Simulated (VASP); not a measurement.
Write the native input for VASP 6.6.1 that does the following.

```
Task                   : relaxation of cell and atoms
Functional             : PBE
Potentials or basis    : VASP PAW PBE potentials, release 64 (Ho, As)
Cutoff                 : 690 eV
k mesh                 : 6 × 6 × 6
Occupations            : gaussian, width 0.1 eV
Spin                   : no spin polarisation
Dipole correction      : no
Second try             : crashed
Further INCAR settings : ALGO = All; EDIFF = 1e-07; IBRION = 2; EDIFFG = -0.04; NSW = 90; ISIF = 3
```

The structure of Ho2As lies in POSCAR:

```
Ho2As
1.0
    5.1441025630      0.0000000000      0.0000000000
   -2.5720512815      4.4549234992      0.0000000000
    0.0000000000      0.0000000000      3.1149460142
Ho As
2 1
Direct
    0.3333333333      0.6666666667      0.5000000000
    0.6666666667      0.3333333333      0.5000000000
    0.0000000000      0.0000000000      0.0000000000
```

The cell was generated, and may not be a known phase.

These files were run (other wordings do the same):

INCAR

```
  PREC = Accurate
  ENCUT = 690
  EDIFF = 1E-7
  ISMEAR = 0
  SIGMA = 0.1
  LREAL = F
  LASPH = T
  NELM = 300
  ALGO = All
  ISIF = 3
  LWAVE = F
  LCHARG = F
  GGA = PE
  IBRION = 2
  NSW = 90
  EDIFFG = -0.04
  GGA_COMPAT = F
  NELMIN = 4
  LMAXMIX = 6
  ISEARCH = 1
  KPAR = 4
```

KPOINTS

```
regular mesh
0
Gamma
  6 6 6
```

Potentials or basis: VASP PAW PBE potentials, release 64 (Ho, As).

Command:

```console
$ cat potpaw_PBE.64/Ho/POTCAR potpaw_PBE.64/As/POTCAR > POTCAR
$ mpirun -np 4 vasp_std > vasp.out
```

Results of the run:

```yaml
Relaxed_volume: 21.33 Å³/atom
Relaxed_cell: a = 4.632 Å, b = 4.632 Å, c = 3.444 Å, α = 90.00°, β = 90.00°, γ = 120.00°
Space_group_after_relaxing_to_0.1_Å: P6/mmm (No. 191)
Energy_gained_by_relaxing: 123.3 meV/atom
Ionic_steps: 7
Pressure_after_relaxing: -0.2 GPa
Band_gap_on_the_k_mesh: zero (an odd number of electrons rules out a gap without spin polarisation)
```

Caveat: spin-orbit coupling is left out, which moves the levels of the heavy elements; semilocal functionals describe open f shells poorly, which spoils levels, moments and volumes.

Run time: 33 min on 4 MPI ranks on AMD EPYC 7R43 64-Core Processor (Zen 3), with other jobs on the host, peak memory 0.35 GiB a rank.
